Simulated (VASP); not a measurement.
# In2SiS (Pmmm) in VASP: relaxation of cell and atoms with PBE

Aim: the relaxation of cell and atoms of In2SiS with PBE.

Program: VASP 6.6.1. These are calculated values, not measurements. Logs are shortened: lines on timing, memory, paths and dates and some standing lists are left out, and cuts for length are marked.

### Step 1. The cell of the first run

It takes space group Pmmm (No. 47, orthorhombic). Conventional cell: a = 3.198 Å, b = 3.815 Å, c = 6.225 Å, α = 90.00°, β = 90.00°, γ = 90.00°. In (site symmetry mm2) has 2 Si at 2.22 Å and 4 S at 2.95 Å and 4 In at 3.08 to 3.20 Å within 3.2 Å. Si (site symmetry mmm) has 4 In at 2.22 Å within 2.9 Å. S (site symmetry mmm) has 8 In at 2.95 Å and 4 S at 3.20 to 3.82 Å and 4 Si at 3.65 Å within 3.9 Å.

The cell was generated, and may not be a known phase.

### Step 2. Relaxation of cell and atoms, PBE

File INCAR:

```
SYSTEM = In2SiS
  PREC = Accurate
  ENCUT = 500
  EDIFF = 1E-7
  ISMEAR = 0
  SIGMA = 0.15
  LREAL = .False.
  LASPH = .True.
  NELM = 120
  ALGO = Normal
  ISIF = 3
  LWAVE = .False.
  LCHARG = .False.
  GGA = PE
  IBRION = 2
  NSW = 36
  EDIFFG = -0.08
  GGA_COMPAT = .False.
  NELMIN = 4
```

File KPOINTS:

```
regular mesh
0
Gamma
  4 4 3
  0 0 0
```

File POSCAR:

```
In2SiS
1.0
    3.1981277700      0.0000000000      0.0000000000
    0.0000000000      3.8154035700      0.0000000000
    0.0000000000      0.0000000000      6.2249079900
In Si S
2 1 1
Direct
    0.5000000000      0.0000000000      0.2469999900
    0.5000000000      0.0000000000      0.7530000100
    0.0000000000      0.0000000000      0.0000000000
    0.0000000000      0.5000000000      0.5000000000
```

Potentials or basis: VASP PAW PBE potentials, release 64 (In_d, Si, S).

Launch:

```bash
$ cat potpaw_PBE.64/In_d/POTCAR potpaw_PBE.64/Si/POTCAR potpaw_PBE.64/S/POTCAR > POTCAR
$ mpirun -np 1 vasp_std > vasp.out
```

OUTCAR:

```text
SYSTEM = In2SiS
   PREC = Accurate
   ENCUT = 500
   EDIFF = 1E-7
   ISMEAR = 0
   LREAL = .False.
   LASPH = .True.
   NELM = 120
   ISIF = 3
   GGA = PE
   IBRION = 2
   NSW = 36
   EDIFFG = -0.08
   NELMIN = 4

 ion  position               nearest neighbor table
   1  0.500  0.000  0.247-   3 2.22   3 2.22   4 2.95   4 2.95   4 2.95   4 2.95   2 3.08   2 3.15

   2  0.500  0.000  0.753-   3 2.22   3 2.22   4 2.95   4 2.95   4 2.95   4 2.95   1 3.08   1 3.15

   3  0.000  0.000  0.000-   1 2.22   2 2.22   1 2.22   2 2.22
   4  0.000  0.500  0.500-   1 2.95   2 2.95   1 2.95   2 2.95   1 2.95   2 2.95   1 2.95   2 2.95

  LATTYP: Found a simple orthorhombic cell.
 ALAT       =     3.1981277700
 B/A-ratio  =     1.1930116132
 C/A-ratio  =     1.9464225440

  Lattice vectors:

 A1 = (   3.1981277700,   0.0000000000,   0.0000000000)
 A2 = (   0.0000000000,   3.8154035700,   0.0000000000)
 A3 = (   0.0000000000,   0.0000000000,   6.2249079900)

Analysis of symmetry for initial positions (statically):
=====================================================================
 Subroutine PRICEL returns:
 Original cell was already a primitive cell.

 Routine SETGRP: Setting up the symmetry group for a
 simple orthorhombic supercell.

 Subroutine GETGRP returns: Found  8 space group operations
 (whereof  8 operations were pure point group operations)
 out of a pool of  8 trial point group operations.

The static configuration has the point symmetry D_2h.

Analysis of symmetry for dynamics (positions and initial velocities):
=====================================================================
 Subroutine PRICEL returns:
 Original cell was already a primitive cell.

 Routine SETGRP: Setting up the symmetry group for a
 simple orthorhombic supercell.

 Subroutine GETGRP returns: Found  8 space group operations
 (whereof  8 operations were pure point group operations)
 out of a pool of  8 trial point group operations.

The dynamic configuration has the point symmetry D_2h.

 Subroutine INISYM returns: Found  8 space group operations
 (whereof  8 operations are pure point group operations),
 and found     1 'primitive' translations

----------------------------------------------------------------------------------------

                                     Primitive cell

  volume of cell :      75.9572

  direct lattice vectors                    reciprocal lattice vectors
     3.198127770  0.000000000  0.000000000     0.312682942  0.000000000  0.000000000
     0.000000000  3.815403570  0.000000000     0.000000000  0.262095472  0.000000000
     0.000000000  0.000000000  6.224907990     0.000000000  0.000000000  0.160644945

  length of vectors
     3.198127770  3.815403570  6.224907990     0.312682942  0.262095472  0.160644945

  position of ions in fractional coordinates (direct lattice)
     0.500000000  0.000000000  0.246999990
     0.500000000  0.000000000  0.753000010
     0.000000000  0.000000000  0.000000000
     0.000000000  0.500000000  0.500000000

  ion indices of the primitive-cell ions
   primitive index   ion index
                 1           1
                 2           2
                 3           3
                 4           4

----------------------------------------------------------------------------------------

 KPOINTS: regular mesh

Automatic generation of k-mesh.
 Grid dimensions read from file:
 generate k-points for:    4    4    3

 Generating k-lattice:

  Cartesian coordinates                     Fractional coordinates (reciprocal lattice)
     0.078170735  0.000000000  0.000000000     0.250000000  0.000000000  0.000000000
     0.000000000  0.065523868  0.000000000     0.000000000  0.250000000  0.000000000
     0.000000000  0.000000000  0.053548315     0.000000000  0.000000000  0.333333333

  Length of vectors
     0.078170735  0.065523868  0.053548315

  Shift w.r.t. Gamma in fractional coordinates (k-lattice)
     0.000000000  0.000000000  0.000000000

 Subroutine IBZKPT returns following result:
 ===========================================

 Found     18 irreducible k-points:

 Following reciprocal coordinates:
            Coordinates               Weight
  0.000000  0.000000  0.000000      1.000000
  0.250000  0.000000  0.000000      2.000000
  0.500000  0.000000  0.000000      1.000000
  0.000000  0.250000  0.000000      2.000000
  0.250000  0.250000  0.000000      4.000000
  0.500000  0.250000  0.000000      2.000000
[... 10 lines left out ...]
  0.250000  0.500000  0.333333      4.000000
  0.500000  0.500000  0.333333      2.000000
   k-points           NKPTS =     18   k-points in BZ     NKDIM =     18   number of bands    NBANDS=     22
   number of dos      NEDOS =    301   number of ions     NIONS =      4
   total plane-waves  NPLWV =  32256
   dimension x,y,z NGX =    24 NGY =   28 NGZ =   48
   dimension x,y,z NGXF=    48 NGYF=   56 NGZF=   96
   ions per type =               2   1   1
   NGX,Y,Z   is equivalent  to a cutoff of  12.48, 12.20, 12.82 a.u.
   NGXF,Y,Z  is equivalent  to a cutoff of  24.95, 24.40, 25.64 a.u.
 SYSTEM =  In2SiS
   PREC   = accura    normal or accurate (medium, high low for compatibility)
   ISTART =      0    job   : 0-new  1-cont  2-samecut
   ICHARG =      2    charge: 1-file 2-atom 10-const
   ISPIN  =      1    spin polarized calculation?
   LNONCOLLINEAR =      F non collinear calculations
   LSORBIT =      F    spin-orbit coupling
   LASPH  =      T    aspherical Exc in radial PAW
   ENCUT  =  500.0 eV  36.75 Ry    6.06 a.u.   5.83  6.96 11.35*2*pi/ulx,y,z
   NELM   =    120;   NELMIN=  4; NELMDL= -5     # of ELM steps
   EDIFF  = 0.1E-06   stopping-criterion for ELM
   LREAL  =      F    real-space projection
   EDIFFG = -.8E-01   stopping-criterion for IOM
   NSW    =     36    number of steps for IOM
   IBRION =      2    ionic relax: 0-MD 1-quasi-New 2-CG
   NFREE  =      1    steps in history (QN), initial steepest desc. (CG)
   ISIF   =      3    stress and relaxation
   ISYM   =      2    0-nonsym 1-usesym 2-fastsym
   POTIM  = 0.5000    time-step for ionic-motion
   TEBEG  =    0.0;   TEEND  =   0.0 temperature during run
   PSTRESS=    0.0 pullay stress
   NELECT =      36.0000    total number of electrons
   NUPDOWN=      -1.0000    fix difference up-down
   EMIN   =  10.00;   EMAX   =-10.00  energy-range for DOS
   EFERMI =   0.00;   METHOD = LEGACY
   ISMEAR =     0;   SIGMA  =   0.15  broadening in eV -4-tet -1-fermi 0-gaus
   EFERMI_NEDOS =   21; number of points for ismear=-14 and -15
   IALGO  =     38    algorithm
   IMIX   =      4    mixing-type and parameters
     AMIX     =   0.40;   BMIX     =  1.00
     AMIX_MAG =   1.60;   BMIX_MAG =  1.00
  volume/ion in A,a.u.               =      18.99       128.15
  Fermi-wavevector in a.u.,A,eV,Ry     =   1.276397  2.412041 22.166481  1.629190
  Thomas-Fermi vector in A             =   2.409056
   LORBIT       =      0    0 simple, 1 ext, 2 COOP (PROOUT), +10 PAW based schemes
   GGA     = PE    functional components
   LHFCALC =     F    Hartree Fock is set to
   AEXX    =    0.0000 exact exchange contribution
   IVDW    =     0    specifies the selected vdW correction
   LEPSILON=     F    determine dielectric tensor
   LRPA    =     F    only Hartree local field effects (RPA)
 conjugate gradient relaxation of ions
 non-spin polarized calculation
 Gauss-broadening in eV      SIGMA  =   0.15
  energy-cutoff  :      500.00
  volume of cell :       75.96
 maximum number of plane-waves:      1944
 NGX is ok and might be reduce to    24
   NGX = 11   NGY = 13   NGZ = 23

--------------------------------------- Ionic step        1  -------------------------------------------

 number of electron      35.9999996 magnetization

 Free energy of the ion-electron system (eV)
  ---------------------------------------------------
  ext. energy  EPLUGINS =         0.00000000
  ---------------------------------------------------
  free energy    TOTEN  =        -9.37042909 eV

  energy without entropy =       -9.35124154  energy(sigma->0) =       -9.36083531

 E-fermi :   8.9826     XC(G=0): -10.7745

 val. band max:        8.9279695856   @ k =   0.0000   0.0000   0.0000
 cond. band min:       8.9997584722   @ k =   0.5000   0.2500   0.0000
 fundamental gap:      0.0717888866
 Fermi energy:         8.9826496171

 k-point     1 :       0.0000    0.0000    0.0000
  band No.  band energies     occupation
      1      -7.0667      2.00000
      2      -6.9615      2.00000
      3      -6.9008      2.00000
      4      -6.8476      2.00000
      5      -6.6126      2.00000
      6      -6.5686      2.00000
[... 474 lines left out ...]
  energy  without entropy=       -9.3512415433  energy(sigma->0) =       -9.36083531

--------------------------------------- Ionic step        2  -------------------------------------------

 number of electron      35.9999973 magnetization

 E-fermi :   3.2887     XC(G=0):  -8.4584

 val. band max:        3.2824946910   @ k =   0.5000   0.0000   0.0000
 cond. band min:       3.3199896208   @ k =   0.2500   0.2500   0.3333
 fundamental gap:      0.0374949298
 Fermi energy:         3.2887375986

 k-point     1 :       0.0000    0.0000    0.0000
  band No.  band energies     occupation
      1     -11.2801      2.00000
      2     -11.1875      2.00000
      3     -11.1663      2.00000
      4     -11.1624      2.00000
      5     -11.1396      2.00000
      6     -11.1054      2.00000
[... 508 lines left out ...]
  FREE ENERGIE OF THE ION-ELECTRON SYSTEM (eV)
  ---------------------------------------------------
  free  energy   TOTEN  =       -13.5358455912 eV

  energy  without entropy=      -13.5145914906  energy(sigma->0) =      -13.52521854

[... ionic steps 4 to 7 ...]

--------------------------------------- Ionic step        8  -------------------------------------------

 number of electron      35.9999971 magnetization

------------------------ aborting loop because EDIFF is reached ----------------------------------------

  FORCE on cell =-STRESS in cart. coord.  units (eV):
  Direction    XX          YY          ZZ          XY          YZ          ZX
  --------------------------------------------------------------------------------------
  -------------------------------------------------------------------------------------
  Total        0.3316817     -0.2277825      0.3233661      0.0000000      0.0000000      0.0000000
  in kB        5.6906479     -3.9080548      5.5479779      0.0000000      0.0000000      0.0000000
  external PRESSURE =       2.4435237 kB  Pullay stress =       0.0000000 kB
[... 61 lines left out ...]
  energy  without entropy=      -13.6806928270  energy(sigma->0) =      -13.69128592

--------------------------------------- Ionic step       10  -------------------------------------------

 number of electron      35.9999971 magnetization

 Free energy of the ion-electron system (eV)
  ---------------------------------------------------
  ext. energy  EPLUGINS =         0.00000000
  ---------------------------------------------------
  free energy    TOTEN  =       -13.70416261 eV

  energy without entropy =      -13.68117458  energy(sigma->0) =      -13.69266859

 E-fermi :   6.3802     XC(G=0):  -9.9125

 val. band max:        6.3511495843   @ k =   0.5000   0.2500   0.3333
 cond. band min:       6.4558065688   @ k =   0.0000   0.2500   0.0000
 fundamental gap:      0.1046569845
 Fermi energy:         6.3801848619

 k-point     1 :       0.0000    0.0000    0.0000
  band No.  band energies     occupation
      1      -8.4504      2.00000
      2      -8.3716      2.00000
      3      -8.3596      2.00000
      4      -8.2773      2.00000
      5      -8.2572      2.00000
      6      -8.1647      2.00000
[... 470 lines left out ...]
  FREE ENERGIE OF THE ION-ELECTRON SYSTEM (eV)
  ---------------------------------------------------
  free  energy   TOTEN  =       -13.7041626081 eV

  energy  without entropy=      -13.6811745791  energy(sigma->0) =      -13.69266859

 reached required accuracy - stopping structural energy minimisation
```

It took 4.5 min on 1 thread of Intel Xeon (Emerald Rapids), shared host; peak memory 0.19 GiB.

Results:

```
Free energy                           : -13.7042 eV
Relaxed volume                        : 23.47 Å³/atom
Relaxed cell                          : a = 3.573 Å, b = 3.607 Å, c = 7.285 Å, α = 90.00°, β = 90.00°, γ = 90.00°
Space group after relaxing (to 0.1 Å) : Pmmm (No. 47)
Energy gained by relaxing             : 1083.4 meV/atom
Ionic steps                           : 10
Pressure after relaxing               : -0.1 GPa
Largest force after relaxing          : 0.051 eV/Å
Band gap on the k mesh                : zero (bands 18 and 19 overlap by 3.57 eV)
```

Forces in eV/Å, atoms in the order of the input:
```
In   0.000  0.000 -0.051
In   0.000  0.000  0.051
Si   0.000  0.000  0.000
S    0.000  0.000  0.000
```

Step by step:
| step | energy change (eV) | largest force (eV/Å) | pressure (GPa) | volume (Å³) |
| --- | --- | --- | --- | --- |
| 1 | 0.0000 | 7.1823 | 37.05 | 75.96 |
| 2 | -2.8524 | 0.0758 | -7.02 | 131.82 |
| 3 | -4.1654 | 0.4550 | -2.68 | 101.97 |
| 4 | -4.1709 | 0.5121 | -2.34 | 101.18 |
| 5 | -4.1731 | 0.5982 | -1.84 | 100.05 |
| 6 | -4.2893 | 0.2678 | -0.98 | 96.74 |
| 7 | -4.3308 | 0.0268 | 0.04 | 93.84 |
| 8 | -4.3315 | 0.0728 | 0.24 | 93.38 |
| 9 | -4.3314 | 0.0595 | 0.18 | 93.52 |
| 10 | -4.3337 | 0.0509 | -0.14 | 93.87 |

Final structure:
```yaml
crystal:
  lattice:
    - [3.57276, 0.00000, 0.00000]
    - [0.00000, 3.60667, 0.00000]
    - [0.00000, 0.00000, 7.28463]
  atoms:
    - { symbol: In, position: [0.50000, 0.00000, 0.28684] }
    - { symbol: In, position: [0.50000, 0.00000, 0.71316] }
    - { symbol: Si, position: [0.00000, 0.00000, 0.00000] }
    - { symbol: S, position: [0.00000, 0.50000, 0.50000] }
```

Caveat: the k points lie up to 0.44 Å⁻¹ apart in the final cell, too coarse for converged energies and pressures of a metal; the volume moved by over 15 % at a fixed basis, so the end points are rough; spin-orbit coupling is left out, which moves the levels of the heavy elements; the relaxation stopped at a loose force limit of 0.08 eV/Å, so its end isn't a converged minimum.

The gap in the log of VASP goes by the Fermi energy; the results here count the filled bands.